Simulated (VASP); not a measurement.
Te2Mo, 3 atoms in the cell. The cell holds a slab with vacuum, 3 atoms: a = 3.307 Å, b = 3.307 Å, c = 32.000 Å, α = 90.00°, β = 90.00°, γ = 120.00°. 

```yaml
Program: VASP 6.6.1
Task: single point
Functional: PBE
Dispersion: D3(BJ)
Potentials_or_basis: VASP PAW PBE potentials, release 64 (Mo_sv, Te)
Cutoff: 400 eV
k_mesh: 15 × 15 × 1
Occupations: gaussian, width 0.1 eV
Spin: no spin polarisation
Dipole_correction: yes
Further_INCAR_settings: ALGO = Normal; EDIFF = 1e-06; NBANDS = 20; NELMDL = -8
```

Potentials or basis: VASP PAW PBE potentials, release 64 (Mo_sv, Te).

Run with:

```bash
$ cat potpaw_PBE.64/Mo_sv/POTCAR potpaw_PBE.64/Te/POTCAR > POTCAR
$ mpirun -np 1 vasp_std > vasp.out
```

Hardware: 1 thread of Intel Xeon 8481C (shared host).

Question: How long does it take, and how much memory?

Answer: It took 3.4 min on 1 thread of Intel Xeon 8481C, on a shared host, peak memory 0.4 GiB. Counts: scf iterations 26, k points 27.
